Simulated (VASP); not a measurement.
# Nb2SiO (P4/mmm) in VASP: further runs

The runs below take Nb2SiO through single point, with PBE.

Everything below comes from runs of VASP 6.6.1. Logs are shortened: lines on timing, memory, paths and dates and some standing lists are left out, and cuts for length are marked.

### Step 1. The cell of the first run

It takes space group P4/mmm (No. 123, tetragonal). Conventional cell: a = 2.820 Å, b = 2.820 Å, c = 6.622 Å, α = 90.00°, β = 90.00°, γ = 90.00°. Within 3.3 Å of Nb (site symmetry 4mm) lie 4 O at 2.47 Å and 4 Si at 2.72 Å and 5 Nb at 2.82 to 2.92 Å. Within 3.6 Å of Si (site symmetry 4/mmm) lie 8 Nb at 2.72 Å and 4 Si at 2.82 Å and 2 O at 3.31 Å. O (site symmetry 4/mmm) has 8 Nb at 2.47 Å and 4 O at 2.82 Å and 2 Si at 3.31 Å within 3.4 Å.

The cell was generated, and may not be a known phase.

### Step 2. Single point, PBE

Input file INCAR:

```
PREC = Accurate
ENCUT = 600
EDIFF = 1E-6
ISMEAR = 0
SIGMA = 0.15
LREAL = False
LASPH = True
NELM = 120
ALGO = Normal
ISIF = 2
LWAVE = False
LCHARG = True
GGA = PE
LELF = True
LVHAR = True
NBANDS = 26
GGA_COMPAT = False
```

Input file KPOINTS:

```
Automatic mesh
0
Gamma
  5 5 3
```

Input file POSCAR:

```
Nb2SiO
1.0
    2.8200110542      0.0000000000      0.0000000000
    0.0000000000      2.8200110542      0.0000000000
    0.0000000000      0.0000000000      6.6221104731
Nb Si O
2 1 1
Direct
    0.0000000000      0.0000000000      0.7797674688
    0.0000000000      0.0000000000      0.2202325312
    0.5000000000      0.5000000000      0.5000000000
    0.5000000000      0.5000000000      0.0000000000
```

Potentials or basis: VASP PAW PBE potentials, release 64 (Nb_sv, Si, O).

Launch:

```console
> cat potpaw_PBE.64/Nb_sv/POTCAR potpaw_PBE.64/Si/POTCAR potpaw_PBE.64/O/POTCAR > POTCAR
> mpirun -np 1 vasp_std > vasp.out
```

OUTCAR:

```text
PREC = Accurate
   ENCUT = 600
   EDIFF = 1E-6
   ISMEAR = 0
   LREAL = False
   LASPH = True
   NELM = 120
   ISIF = 2
   GGA = PE

 ion  position               nearest neighbor table
   1  0.000  0.000  0.780-   4 2.47   4 2.47   4 2.47   4 2.47   3 2.72   3 2.72   3 2.72   3 2.72
                             2 2.92
   2  0.000  0.000  0.220-   4 2.47   4 2.47   4 2.47   4 2.47   3 2.72   3 2.72   3 2.72   3 2.72
                             1 2.92
   3  0.500  0.500  0.500-   1 2.72   2 2.72   1 2.72   2 2.72   1 2.72   2 2.72   1 2.72   2 2.72

   4  0.500  0.500  0.000-   1 2.47   2 2.47   1 2.47   2 2.47   1 2.47   2 2.47   1 2.47   2 2.47

  LATTYP: Found a simple tetragonal cell.
 ALAT       =     2.8200110542
 C/A-ratio  =     2.3482569202

  Lattice vectors:

 A1 = (   2.8200110542,   0.0000000000,   0.0000000000)
 A2 = (   0.0000000000,   2.8200110542,   0.0000000000)
 A3 = (   0.0000000000,   0.0000000000,   6.6221104731)

Analysis of symmetry for initial positions (statically):
=====================================================================
 Subroutine PRICEL returns:
 Original cell was already a primitive cell.

 Routine SETGRP: Setting up the symmetry group for a
 simple tetragonal supercell.

 Subroutine GETGRP returns: Found 16 space group operations
 (whereof 16 operations were pure point group operations)
 out of a pool of 16 trial point group operations.

The static configuration has the point symmetry D_4h.

Analysis of symmetry for dynamics (positions and initial velocities):
=====================================================================
 Subroutine PRICEL returns:
 Original cell was already a primitive cell.

 Routine SETGRP: Setting up the symmetry group for a
 simple tetragonal supercell.

 Subroutine GETGRP returns: Found 16 space group operations
 (whereof 16 operations were pure point group operations)
 out of a pool of 16 trial point group operations.

The dynamic configuration has the point symmetry D_4h.

 Subroutine INISYM returns: Found 16 space group operations
 (whereof 16 operations are pure point group operations),
 and found     1 'primitive' translations

----------------------------------------------------------------------------------------

                                     Primitive cell

  volume of cell :      52.6621
[... 70 lines left out ...]
 SYSTEM =  unknown system
   PREC   = accura    normal or accurate (medium, high low for compatibility)
   ISTART =      0    job   : 0-new  1-cont  2-samecut
   ICHARG =      2    charge: 1-file 2-atom 10-const
   ISPIN  =      1    spin polarized calculation?
   LNONCOLLINEAR =      F non collinear calculations
   LSORBIT =      F    spin-orbit coupling
   LASPH  =      T    aspherical Exc in radial PAW
   ENCUT  =  600.0 eV  44.10 Ry    6.64 a.u.   5.63  5.63 13.23*2*pi/ulx,y,z
   NELM   =    120;   NELMIN=  2; NELMDL= -5     # of ELM steps
   EDIFF  = 0.1E-05   stopping-criterion for ELM
   LREAL  =      F    real-space projection
[... 7 lines left out ...]
   TEBEG  =    0.0;   TEEND  =   0.0 temperature during run
   PSTRESS=    0.0 pullay stress
   NELECT =      36.0000    total number of electrons
   NUPDOWN=      -1.0000    fix difference up-down
   EMIN   =  10.00;   EMAX   =-10.00  energy-range for DOS
   EFERMI =   0.00;   METHOD = LEGACY
   ISMEAR =     0;   SIGMA  =   0.15  broadening in eV -4-tet -1-fermi 0-gaus
   EFERMI_NEDOS =   21; number of points for ismear=-14 and -15
   IALGO  =     38    algorithm
   IMIX   =      4    mixing-type and parameters
     AMIX     =   0.40;   BMIX     =  1.00
     AMIX_MAG =   1.60;   BMIX_MAG =  1.00
  volume/ion in A,a.u.               =      13.17        88.85
  Fermi-wavevector in a.u.,A,eV,Ry     =   1.442147  2.725263 28.297249  2.079789
  Thomas-Fermi vector in A             =   2.560700
   LORBIT       =      0    0 simple, 1 ext, 2 COOP (PROOUT), +10 PAW based schemes
   GGA     = PE    functional components
   LHFCALC =     F    Hartree Fock is set to
   AEXX    =    0.0000 exact exchange contribution
   IVDW    =     0    specifies the selected vdW correction
   LEPSILON=     F    determine dielectric tensor
   LRPA    =     F    only Hartree local field effects (RPA)
 non-spin polarized calculation
 Gauss-broadening in eV      SIGMA  =   0.15
  energy-cutoff  :      600.00
  volume of cell :       52.66
 maximum number of plane-waves:      1787
 NGX is ok and might be reduce to    24
   NGX = 11   NGY = 11   NGZ = 27

 number of electron      36.0000005 magnetization

 Free energy of the ion-electron system (eV)
  ---------------------------------------------------
  ext. energy  EPLUGINS =         0.00000000
  ---------------------------------------------------
  free energy    TOTEN  =       -33.50918253 eV

  energy without entropy =      -33.49149351  energy(sigma->0) =      -33.50033802

 E-fermi :  12.2678     XC(G=0): -12.5715

 val. band max:       12.1075608657   @ k =   0.2000   0.2000   0.3333
 cond. band min:      12.4185215581   @ k =   0.4000   0.2000   0.3333
 fundamental gap:      0.3109606924
 Fermi energy:        12.2678271038

 k-point     1 :       0.0000    0.0000    0.0000
  band No.  band energies     occupation
      1     -43.1391      2.00000
      2     -43.0897      2.00000
      3     -19.6198      2.00000
      4     -19.0818      2.00000
      5     -18.6633      2.00000
      6     -18.6633      2.00000
[... 337 lines left out ...]
     25      17.0624      0.00000
     26      18.0242      0.00000

------------------------ aborting loop because EDIFF is reached ----------------------------------------

  FORCE on cell =-STRESS in cart. coord.  units (eV):
  Direction    XX          YY          ZZ          XY          YZ          ZX
  --------------------------------------------------------------------------------------
  -------------------------------------------------------------------------------------
  Total       -0.1699694     -0.1699694      0.0437432      0.0000000      0.0000000      0.0000000
  in kB       -5.1711044     -5.1711044      1.3308302      0.0000000      0.0000000      0.0000000
  external PRESSURE =      -3.0037929 kB  Pullay stress =       0.0000000 kB

 VOLUME and BASIS-vectors are now :
 -----------------------------------------------------------------------------
  energy-cutoff  :      600.00
  volume of cell :       52.66
      direct lattice vectors                 reciprocal lattice vectors
     2.820011054  0.000000000  0.000000000     0.354608539  0.000000000  0.000000000
     0.000000000  2.820011054  0.000000000     0.000000000  0.354608539  0.000000000
     0.000000000  0.000000000  6.622110473     0.000000000  0.000000000  0.151009260

 POSITION                                       TOTAL-FORCE (eV/Angst)
 -----------------------------------------------------------------------------------
      0.00000      0.00000      5.16371        -0.000000     -0.000000     -0.017158
      0.00000      0.00000      1.45840         0.000000      0.000000      0.017158
      1.41001      1.41001      3.31106        -0.000000     -0.000000     -0.000000
      1.41001      1.41001      0.00000        -0.000000     -0.000000     -0.000000
 -----------------------------------------------------------------------------------
    total drift:                                0.000000     -0.000000     -0.000000

  FREE ENERGIE OF THE ION-ELECTRON SYSTEM (eV)
  ---------------------------------------------------
  free  energy   TOTEN  =       -33.5091825272 eV

  energy  without entropy=      -33.4914935074  energy(sigma->0) =      -33.50033802
```

OSZICAR:

```text
N       E                     dE             d eps       ncg     rms          rms(c)
DAV:   1     0.410192332046E+03    0.41019E+03   -0.21027E+04   624   0.158E+03
DAV:   2    -0.713648647508E+00   -0.41091E+03   -0.39960E+03   702   0.565E+02
DAV:   3    -0.339444602114E+02   -0.33231E+02   -0.32291E+02  1096   0.125E+02
DAV:   4    -0.361956787866E+02   -0.22512E+01   -0.22300E+01   992   0.270E+01
DAV:   5    -0.362668875494E+02   -0.71209E-01   -0.70976E-01  1024   0.489E+00    0.128E+01
DAV:   6    -0.336751658451E+02    0.25917E+01   -0.12471E+01   846   0.244E+01    0.529E+00
DAV:   7    -0.335201515199E+02    0.15501E+00   -0.14887E+00   982   0.843E+00    0.276E+00
DAV:   8    -0.335075796245E+02    0.12572E-01   -0.14501E-01  1002   0.310E+00    0.109E+00
DAV:   9    -0.335084043924E+02   -0.82477E-03   -0.34962E-02  1012   0.126E+00    0.452E-01
DAV:  10    -0.335090053840E+02   -0.60099E-03   -0.29944E-03   830   0.462E-01    0.167E-01
DAV:  11    -0.335091924140E+02   -0.18703E-03   -0.55932E-04  1016   0.231E-01    0.371E-02
DAV:  12    -0.335091830511E+02    0.93628E-05   -0.59048E-05   952   0.625E-02    0.111E-02
DAV:  13    -0.335091825272E+02    0.52392E-06   -0.44661E-06   732   0.193E-02
   1 F= -.33509183E+02 E0= -.33500338E+02  d E =-.176890E-01
```

stdout:

```text
POSCAR found type information on POSCAR NbSiO
 POSCAR found :  3 types and       4 ions
 scaLAPACK will be used
 LDA part: xc-table for (Slater+PW92), standard interpolation
 POSCAR, INCAR and KPOINTS ok, starting setup
 FFT: planning ... GRIDC
 FFT: planning ... GRID_SOFT
 FFT: planning ... GRID
 WAVECAR not read
 entering main loop
```

Wall time 28 s (1 thread of Intel Xeon 8481C, shared host); peak memory 0.18 GiB.

Results:

```yaml
Free_energy: -33.5092 eV
Pressure: -0.3 GPa
Largest_force: 0.017 eV/Å
Band_gap_on_the_k_mesh: zero (bands 18 and 19 overlap by 1.23 eV)
```

Forces on the atoms (eV/Å):
```
Nb   0.000  0.000 -0.017
Nb   0.000  0.000  0.017
Si   0.000  0.000  0.000
O    0.000  0.000  0.000
```

Stress tensor (GPa, compression positive):
```
-0.52  0.00  0.00
 0.00 -0.52  0.00
 0.00  0.00  0.13
```

Levels at points of the mesh, in eV from the Fermi level:
```
           k point  band 15  band 16  band 17  band 18  band 19  band 20  band 21  band 22
(0.00, 0.00, 0.00)    -3.45    -2.92    -2.87     1.06     1.20     1.20     2.02     2.28
```

Caveat: the k points lie up to 0.45 Å⁻¹ apart, too coarse for converged energies and pressures of a metal.

### Step 3. Single point, PBE, collinear spin, zero start

This run uses another cell than the first one, of 15.15 Å³/atom.

Input file INCAR:

```
SYSTEM = Nb2SiO
PREC = Accurate
ENCUT = 600
EDIFF = 1E-6
ISMEAR = 0
SIGMA = 0.1
LREAL = .False.
LASPH = .True.
NELM = 200
ALGO = Normal
ISIF = 2
LWAVE = .False.
LCHARG = .True.
ISPIN = 2
MAGMOM = 0 0 0 0
LORBIT = 11
LMAXMIX = 4
GGA = PE
LELF = .True.
LVHAR = .True.
NBANDS = 30
GGA_COMPAT = .False.
```

Input file KPOINTS:

```
regular mesh
0
Gamma
  4 4 6
  0 0 0
```

Input file POSCAR:

```
Nb2SiO
1.0
    4.1788393071      0.0000000000      0.0000000000
    0.0000000000      4.1788393071      0.0000000000
    0.0000000000      0.0000000000      3.4703259930
Nb Si O
2 1 1
Direct
    0.0000000000      0.5000000000      0.0000000000
    0.5000000000      0.0000000000      0.0000000000
    0.0000000000      0.0000000000      0.5000000000
    0.5000000000      0.5000000000      0.0000000000
```

Potentials or basis: VASP PAW PBE potentials, release 64 (Nb_sv, Si, O).

Launch:

```console
> cat potpaw_PBE.64/Nb_sv/POTCAR potpaw_PBE.64/Si/POTCAR potpaw_PBE.64/O/POTCAR > POTCAR
> mpirun -np 1 vasp_std > vasp.out
```

It took 66 s on 1 thread of Intel Xeon 8481C, shared host; peak memory 0.26 GiB.

Results (log left out):

- Free energy: -35.1438 eV
- Pressure: -0.1 GPa
- Band gap on the k mesh: zero (filled and empty bands overlap)
- Net moment: 0.00 μB per cell
- Valence electrons inside the program's atomic spheres: Nb 10.64; Si 1.69; O 5.06

Stress tensor (GPa, compression positive):
```
 2.60  0.00  0.00
 0.00  2.60  0.00
 0.00  0.00 -5.59
```

Levels at points of the mesh, in eV from the Fermi level:
Spin up:
```csv
k point,band 16,band 17,band 18,band 19,band 20,band 21
"(0.00, 0.00, 0.00)",-1.59,-0.95,-0.95,-0.44,-0.44,1.49
"(0.50, 0.00, 0.00)",-2.15,-1.85,-0.20,-0.11,0.53,0.77
"(0.50, 0.50, 0.00)",-3.15,-1.23,-1.23,1.96,2.08,2.18
"(0.00, 0.00, 0.50)",-4.15,-2.90,0.47,0.47,1.77,2.18
"(0.50, 0.00, 0.50)",-1.34,-1.19,-0.84,0.01,1.18,1.84
"(0.50, 0.50, 0.50)",-1.75,-1.67,-1.67,0.69,0.76,1.52
```
Spin down:
```tsv
k point	band 16	band 17	band 18	band 19	band 20	band 21
(0.00, 0.00, 0.00)	-1.59	-0.95	-0.95	-0.44	-0.44	1.49
(0.50, 0.00, 0.00)	-2.15	-1.85	-0.20	-0.11	0.53	0.77
(0.50, 0.50, 0.00)	-3.15	-1.23	-1.23	1.96	2.08	2.18
(0.00, 0.00, 0.50)	-4.15	-2.90	0.47	0.47	1.77	2.18
(0.50, 0.00, 0.50)	-1.34	-1.19	-0.84	0.01	1.18	1.84
(0.50, 0.50, 0.50)	-1.75	-1.67	-1.67	0.69	0.76	1.52
```

Caveat: the k points lie up to 0.38 Å⁻¹ apart, too coarse for converged energies and pressures of a metal.

The gap in the log of VASP goes by the Fermi energy; the results here count the filled bands.